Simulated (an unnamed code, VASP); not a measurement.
# Al2Te3H: VASP beside the unnamed code

File INCAR:

```
PREC     = Accurate       # precision mode
ENCUT    = 600            # plane-wave cutoff, eV
EDIFF    = 1E-6           # SCF threshold, eV
ISMEAR   = 0              # smearing method
SIGMA    = 0.1            # smearing width, eV
LREAL    = False          # projectors in reciprocal space
LASPH    = True           # aspherical terms in the spheres
NELM     = 100            # most SCF steps
ALGO     = Normal         # electronic algorithm
ISIF     = 3              # what is computed and relaxed
LWAVE    = False          # write WAVECAR
LCHARG   = False          # write CHGCAR
GGA      = PE             # functional
IBRION   = 2              # ionic algorithm
NSW      = 90             # ionic steps
EDIFFG   = -0.04          # ionic threshold
```

KPOINTS

```
regular mesh
0
Gamma
  3 3 4
```

POSCAR

```
Al2Te3H
1.0
    6.4574847200      0.0000000000      0.0000000000
   -3.2287423600      5.5923458100      0.0000000000
    0.0000000000      0.0000000000      3.7857124800
Al Te H
2 3 1
Direct
    0.6666666700      0.3333333300      0.5000000000
    0.3333333300      0.6666666700      0.5000000000
    0.0000000000      0.5000000000      0.0000000000
    0.5000000000      0.5000000000      0.0000000000
    0.5000000000      0.0000000000      0.0000000000
    0.0000000000      0.0000000000      0.5000000000
```

Input for the unnamed code:

```yaml
crystal:
  lattice:
    - [6.45748472, 0.0, 0.0]
    - [-3.22874236, 5.59234581, 0.0]
    - [0.0, 0.0, 3.78571248]
  atoms:
    - { symbol: Al, position: [0.66666667, 0.33333333, 0.5] }
    - { symbol: Al, position: [0.33333333, 0.66666667, 0.5] }
    - { symbol: Te, position: [0.0, 0.5, 0.0] }
    - { symbol: Te, position: [0.5, 0.5, 0.0] }
    - { symbol: Te, position: [0.5, 0.0, 0.0] }
    - { symbol: H, position: [0.0, 0.0, 0.5] }
basis:
  ecutwfc: 420
kpoints:
  mp_grid: { grid: [3, 3, 4] }
hamiltonian:
  xc: pbe
scf:
  occupations: { method: gaussian, width: 0.1 }
  lower_state_search: "off"
output:
  forces: true
  stress: true
  eigenvalues: true
relax:
  adjacent_minimum: "off"
  f_tol: 0.04
  max_steps: 70
  cell: { stress_tol: 0.4 }
```

Change from the starting cell: species swapped into the DyB2Rh3 type (P6/mmm, No. 191).

Alike in both runs: task relaxation of cell and atoms; functional PBE; k mesh 3 × 3 × 4; occupations gaussian, width 0.1 eV; no spin polarisation.

```csv
,VASP,unnamed code
version,VASP 6.6.1,unnamed code
potentials or method,"VASP PAW PBE potentials, release 64 (Al, Te, H)","scalar-relativistic, plane waves, PAW"
plane-wave cutoff (eV),600,420
valence electrons in the cell,25,55
```

The unnamed code gave:

* gap on the k mesh at the Fermi level, each at its own relaxed structure (eV): none
* relaxed volume (Å³/atom): 28.84
* relaxed length of the cell vector where the two differ most in proportion (Å): 4.083

Problem. What did VASP give for the same quantities?

Solution. gap on the k mesh at the Fermi level, each at its own relaxed structure (eV): none; relaxed volume (Å³/atom): 28.88; relaxed length of the cell vector where the two differ most in proportion (Å): 4.095.

A gap of «none» marks a metal or a gap that the smearing closes. VASP's potentials hold 25 valence electrons a cell and the unnamed code's 55, so a difference there can come from the potentials and not from the codes.

The k mesh is coarse, so the values compare programs but aren't converged. Spin-orbit coupling is off throughout. Noted on VASP's run: the volume moved by over 15 %.

Cost of the runs:

- unnamed code: 16 s of wall time on 1 thread of an Arm Neoverse V2, started by `dft run input.yaml --threads 1 --pin off --max-ram 2048MiB --backend cpu --events-out ev --progress --plain --runs-dir out`.

Each run was timed once on a shared host, so it is rough. The unnamed code's time covers its whole relaxation, of 6 steps. The unnamed code was a development build. These times show the scale of the cost.
